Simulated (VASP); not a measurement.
# CoPtO2 (R-3m) in VASP: single point with PBE

Aim: the single point of CoPtO2 with PBE.

Everything below comes from runs of VASP 6.6.1. Logs are shortened: lines on timing, memory, paths and dates and some standing lists are left out, and cuts for length are marked.

## (1) The cell of the first run

The structure is trigonal, space group R-3m (No. 166). The conventional cell has a = 2.855 Å, b = 2.855 Å, c = 17.883 Å, α = 90.00°, β = 90.00°, γ = 120.00°. Co (site symmetry -3m) has 6 O at 1.91 Å within 2.5 Å. Within 2.7 Å of Pt (site symmetry -3m) lie 2 O at 2.01 Å. O (site symmetry 3m) has 3 Co at 1.91 Å and 1 Pt at 2.01 Å and 3 O at 2.55 Å within 2.6 Å.

## (2) Single point, PBE

File INCAR:

```
PREC = Accurate
ENCUT = 520
EDIFF = 1E-7
ISMEAR = 0
SIGMA = 0.1
LREAL = False
LASPH = True
NELM = 100
ALGO = Normal
ISIF = 2
LWAVE = False
LCHARG = False
GGA = PE
NBANDS = 24
```

File KPOINTS:

```
regular mesh
0
Gamma
  18 18 18
```

File POSCAR:

```
CoPtO2
1.0
    1.4274406305      0.8241332323      5.9610290260
   -1.4274406305      0.8241332323      5.9610290260
    0.0000000000     -1.6482664645      5.9610290260
Co Pt O
1 1 2
Direct
    0.5000000000      0.5000000000      0.5000000000
    0.0000000000      0.0000000000      0.0000000000
    0.8876514204      0.8876514204      0.8876514204
    0.1123485796      0.1123485796      0.1123485796
```

Potentials or basis: VASP PAW PBE potentials, release 64 (Co, Pt, O).

Command:

```
$ cat potpaw_PBE.64/Co/POTCAR potpaw_PBE.64/Pt/POTCAR potpaw_PBE.64/O/POTCAR > POTCAR
$ mpirun -np 1 vasp_std > vasp.out
```

OUTCAR:

```text
PREC = Accurate
   ENCUT = 520
   EDIFF = 1E-7
   ISMEAR = 0
   LREAL = False
   LASPH = True
   NELM = 100
   ISIF = 2
   GGA = PE

 ion  position               nearest neighbor table
   1  0.500  0.500  0.500-   4 1.91   4 1.91   3 1.91   3 1.91   4 1.91   3 1.91
   2  0.000  0.000  0.000-   3 2.01   4 2.01
   3  0.888  0.888  0.888-   1 1.91   1 1.91   1 1.91   2 2.01
   4  0.112  0.112  0.112-   1 1.91   1 1.91   1 1.91   2 2.01

  LATTYP: Found a trigonal (rhomboedric) cell.
 ALAT       =     6.1847109380
 COS(alpha) =     0.8934613249

  Lattice vectors:

 A1 = (   1.4274406305,   0.8241332323,   5.9610290260)
 A2 = (  -1.4274406305,   0.8241332323,   5.9610290260)
 A3 = (   0.0000000000,  -1.6482664645,   5.9610290260)

Analysis of symmetry for initial positions (statically):
=====================================================================
 Subroutine PRICEL returns:
 Original cell was already a primitive cell.

 Routine SETGRP: Setting up the symmetry group for a
 trigonal (rhombohedral) supercell.

 Subroutine GETGRP returns: Found 12 space group operations
 (whereof 12 operations were pure point group operations)
 out of a pool of 12 trial point group operations.

The static configuration has the point symmetry D_3d.

Analysis of symmetry for dynamics (positions and initial velocities):
=====================================================================
 Subroutine PRICEL returns:
 Original cell was already a primitive cell.

 Routine SETGRP: Setting up the symmetry group for a
 trigonal (rhombohedral) supercell.

 Subroutine GETGRP returns: Found 12 space group operations
 (whereof 12 operations were pure point group operations)
 out of a pool of 12 trial point group operations.

The dynamic configuration has the point symmetry D_3d.

 Subroutine INISYM returns: Found 12 space group operations
 (whereof 12 operations are pure point group operations),
 and found     1 'primitive' translations

----------------------------------------------------------------------------------------

                                     Primitive cell

  volume of cell :      42.0754

  direct lattice vectors                    reciprocal lattice vectors
[... 87 lines left out ...]
   LSORBIT =      F    spin-orbit coupling
   LASPH  =      T    aspherical Exc in radial PAW
   ENCUT  =  520.0 eV  38.22 Ry    6.18 a.u.  11.50 11.50 11.50*2*pi/ulx,y,z
   NELM   =    100;   NELMIN=  2; NELMDL= -5     # of ELM steps
   EDIFF  = 0.1E-06   stopping-criterion for ELM
   LREAL  =      F    real-space projection
   EDIFFG = 0.1E-05   stopping-criterion for IOM
   NSW    =      0    number of steps for IOM
   IBRION =     -1    ionic relax: 0-MD 1-quasi-New 2-CG
   NFREE  =      0    steps in history (QN), initial steepest desc. (CG)
   ISIF   =      2    stress and relaxation
   ISYM   =      2    0-nonsym 1-usesym 2-fastsym
   POTIM  = 0.5000    time-step for ionic-motion
   TEBEG  =    0.0;   TEEND  =   0.0 temperature during run
   PSTRESS=    0.0 pullay stress
   NELECT =      31.0000    total number of electrons
   NUPDOWN=      -1.0000    fix difference up-down
   EMIN   =  10.00;   EMAX   =-10.00  energy-range for DOS
   EFERMI =   0.00;   METHOD = LEGACY
   ISMEAR =     0;   SIGMA  =   0.10  broadening in eV -4-tet -1-fermi 0-gaus
   EFERMI_NEDOS =   21; number of points for ismear=-14 and -15
   IALGO  =     38    algorithm
   IMIX   =      4    mixing-type and parameters
     AMIX     =   0.40;   BMIX     =  1.00
     AMIX_MAG =   1.60;   BMIX_MAG =  1.00
  volume/ion in A,a.u.               =      10.52        70.98
  Fermi-wavevector in a.u.,A,eV,Ry     =   1.478607  2.794162 29.746125  2.186278
  Thomas-Fermi vector in A             =   2.592867
   LORBIT       =      0    0 simple, 1 ext, 2 COOP (PROOUT), +10 PAW based schemes
   GGA     = PE    functional components
   LHFCALC =     F    Hartree Fock is set to
   AEXX    =    0.0000 exact exchange contribution
   IVDW    =     0    specifies the selected vdW correction
   LEPSILON=     F    determine dielectric tensor
   LRPA    =     F    only Hartree local field effects (RPA)
 non-spin polarized calculation
 Gauss-broadening in eV      SIGMA  =   0.10
  energy-cutoff  :      520.00
  volume of cell :       42.08
 maximum number of plane-waves:      1150
 NGX is ok and might be reduce to    48
   NGX = 23   NGY = 23   NGZ = 23

 number of electron      30.9999998 magnetization

 Free energy of the ion-electron system (eV)
  ---------------------------------------------------
  ext. energy  EPLUGINS =         0.00000000
  ---------------------------------------------------
  free energy    TOTEN  =       -26.45567374 eV

  energy without entropy =      -26.45204394  energy(sigma->0) =      -26.45385884

 E-fermi :   8.2992     XC(G=0): -12.5361

 val. band max:        8.2619972335   @ k =  -0.3333   0.5000   0.2778
 cond. band min:       8.3518898629   @ k =  -0.3333  -0.3333   0.1667
 fundamental gap:      0.0898926294
 Fermi energy:         8.2991730148

 k-point     1 :       0.0000    0.0000    0.0000
  band No.  band energies     occupation
      1     -13.0482      2.00000
      2     -11.2072      2.00000
      3      -1.0855      2.00000
      4       1.5452      2.00000
      5       1.9600      2.00000
      6       1.9600      2.00000
[... 637 lines left out ...]
     23      21.9537      0.00000
     24      22.4962      0.00000

 [... further k-points ...]

------------------------ aborting loop because EDIFF is reached ----------------------------------------

  FORCE on cell =-STRESS in cart. coord.  units (eV):
  Direction    XX          YY          ZZ          XY          YZ          ZX
  --------------------------------------------------------------------------------------
  -------------------------------------------------------------------------------------
  Total       -0.0123732     -0.0123732      0.0979668      0.0000000      0.0000000      0.0000000
  in kB       -0.4711556     -0.4711556      3.7304536      0.0000000      0.0000000      0.0000000
  external PRESSURE =       0.9293808 kB  Pullay stress =       0.0000000 kB

 VOLUME and BASIS-vectors are now :
 -----------------------------------------------------------------------------
  energy-cutoff  :      520.00
  volume of cell :       42.08
      direct lattice vectors                 reciprocal lattice vectors
     1.427440631  0.824133232  5.961029026     0.350277265  0.202232673  0.055918757
    -1.427440631  0.824133232  5.961029026    -0.350277265  0.202232673  0.055918757
     0.000000000 -1.648266465  5.961029026     0.000000000 -0.404465346  0.055918757

 POSITION                                       TOTAL-FORCE (eV/Angst)
 -----------------------------------------------------------------------------------
      0.00000      0.00000      8.94154         0.000000     -0.000000     -0.000000
      0.00000      0.00000      0.00000        -0.000000     -0.000000     -0.000000
      0.00000      0.00000     15.87395        -0.000000      0.000000      0.018309
      0.00000      0.00000      2.00914        -0.000000     -0.000000     -0.018309
 -----------------------------------------------------------------------------------
    total drift:                               -0.000000      0.000000     -0.000000

  FREE ENERGIE OF THE ION-ELECTRON SYSTEM (eV)
  ---------------------------------------------------
  free  energy   TOTEN  =       -26.4556737372 eV

  energy  without entropy=      -26.4520439401  energy(sigma->0) =      -26.45385884
```

OSZICAR:

```text
N       E                     dE             d eps       ncg     rms          rms(c)
DAV:   1     0.234799777616E+03    0.23480E+03   -0.15059E+04 28288   0.142E+03
DAV:   2    -0.137482123553E+02   -0.24855E+03   -0.22307E+03 30296   0.340E+02
DAV:   3    -0.312032172996E+02   -0.17455E+02   -0.16962E+02 34224   0.101E+02
DAV:   4    -0.314610668232E+02   -0.25785E+00   -0.25766E+00 31784   0.125E+01
DAV:   5    -0.314669701107E+02   -0.59033E-02   -0.59030E-02 35736   0.191E+00    0.262E+01
DAV:   6    -0.336872722766E+02   -0.22203E+01   -0.28424E+01 32664   0.948E+01    0.368E+01
DAV:   7    -0.274037376536E+02    0.62835E+01   -0.22370E+01 35808   0.120E+02    0.164E+01
DAV:   8    -0.264385109991E+02    0.96523E+00   -0.49089E+00 38176   0.208E+01    0.553E+00
DAV:   9    -0.264558171500E+02   -0.17306E-01   -0.33240E-01 30736   0.465E+00    0.179E+00
DAV:  10    -0.264567223055E+02   -0.90516E-03   -0.11178E-02 42064   0.113E+00    0.623E-01
DAV:  11    -0.264565413732E+02    0.18093E-03   -0.33323E-03 38472   0.572E-01    0.380E-01
DAV:  12    -0.264558551768E+02    0.68620E-03   -0.62743E-04 40504   0.475E-01    0.175E-01
DAV:  13    -0.264556801408E+02    0.17504E-03   -0.34472E-04 42064   0.272E-01    0.360E-02
DAV:  14    -0.264556787836E+02    0.13573E-05   -0.50919E-05 32944   0.835E-02    0.292E-02
DAV:  15    -0.264556736916E+02    0.50920E-05   -0.60542E-06 40544   0.391E-02    0.762E-03
DAV:  16    -0.264556737865E+02   -0.94953E-07   -0.26568E-06 43008   0.228E-02    0.345E-03
DAV:  17    -0.264556737372E+02    0.49364E-07   -0.33125E-07 31640   0.753E-03
   1 F= -.26455674E+02 E0= -.26453859E+02  d E =-.362980E-02
```

stdout:

```text
POSCAR found type information on POSCAR CoPtO
 POSCAR found :  3 types and       4 ions
 scaLAPACK will be used
 LDA part: xc-table for (Slater+PW92), standard interpolation
 POSCAR, INCAR and KPOINTS ok, starting setup
 FFT: planning ... GRIDC
 FFT: planning ... GRID_SOFT
 FFT: planning ... GRID
 WAVECAR not read
 entering main loop
```

Run time: 32 min. Hardware: 1 thread of Intel Xeon Platinum 8259CL at 2.50GHz (Skylake/Cascade Lake), shared host; peak memory 0.8 GiB.

What came out:

- Free energy: -26.4557 eV
- Pressure: 0.1 GPa
- Largest force: 0.018 eV/Å
- Band gap on the k mesh: zero (an odd number of electrons rules out a gap without spin polarisation)

Forces on the atoms (eV/Å):
```
Co   0.000  0.000  0.000
Pt   0.000  0.000  0.000
O    0.000  0.000  0.018
O    0.000  0.000 -0.018
```

Levels at points of the mesh, in eV from the Fermi level:
| k point | band 12 | band 13 | band 14 | band 15 | band 16 | band 17 | band 18 | band 19 | band 20 | band 21 |
| --- | --- | --- | --- | --- | --- | --- | --- | --- | --- | --- |
| (0.00, 0.00, 0.00) | -1.86 | -1.86 | -1.54 | -1.54 | -1.44 | 1.83 | 1.83 | 2.74 | 5.58 | 8.87 |
| (0.50, 0.00, 0.00) | -1.35 | -1.21 | -0.98 | 0.05 | 0.98 | 1.29 | 1.30 | 2.58 | 6.96 | 9.95 |
| (0.50, 0.50, 0.00) | -1.75 | -1.21 | -1.02 | 0.05 | 0.14 | 1.71 | 2.16 | 2.59 | 7.60 | 9.05 |
| (0.50, 0.50, 0.50) | -1.79 | -1.79 | -0.84 | -0.69 | -0.69 | 1.41 | 1.41 | 3.98 | 4.53 | 8.71 |

Caveat: spin-orbit coupling is left out, which moves the levels of the heavy elements; an odd number of electrons without spin polarisation forces a metal; a magnetic or distorted state may lie lower; the run has no spin polarisation; semilocal functionals often make such compounds metallic where correlation or magnetic order opens a gap, which also shifts bond lengths.
